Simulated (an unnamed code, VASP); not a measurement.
**Two plane-wave programs on SnO**

```
Sn O
1.0
     1.65900    0.95782    6.59358
    -1.65900    0.95782    6.59358
     0.00000   -1.91565    6.59358
Sn O
2 2
Direct
  0.09767 0.09767 0.09767
  0.89702 0.89702 0.89702
  0.00000 0.00000 0.00000
  0.19534 0.19534 0.19534
```

Alike in both runs: task single point; functional PBE; k mesh 6 × 6 × 6; occupations gaussian, width 0.1 eV; no spin polarisation.

|  | VASP | unnamed code |
| --- | --- | --- |
| version | VASP 6.6.1 | unnamed code |
| potentials or method | VASP PAW PBE potentials, release 64 (Sn_d, O) | scalar-relativistic, plane waves, PAW |
| plane-wave cutoff (eV) | 520 | 420 |
| valence electrons in the cell | 40 | 40 |

The unnamed code gave:

```
gap on the k mesh at the Fermi level (eV) : none
rms of the force components (eV/Å)        : 2.413
```

Problem. Which values does VASP return?

Solution. gap on the k mesh at the Fermi level (eV): none; rms of the force components (eV/Å): 2.418.

Atom by atom the forces differ by 0.006 eV/Å (rms over components). A gap of «none» marks a metal or a gap that the smearing closes.

The k mesh is coarse, so the values compare programs but aren't converged.

How long it took:

- unnamed code: 2.2 s of wall time on 1 thread of an Intel Xeon 6975P-C (Granite Rapids), started by `dft run input.yaml --threads 1 --pin off --max-ram 2560MiB --backend cpu --events-out ev --progress --plain --runs-dir out`.

Each time is that of a single run on a host shared with other jobs, which can slow it. A run may also have computed things that aren't shown. The unnamed code was a development build. These times show the scale of the cost.
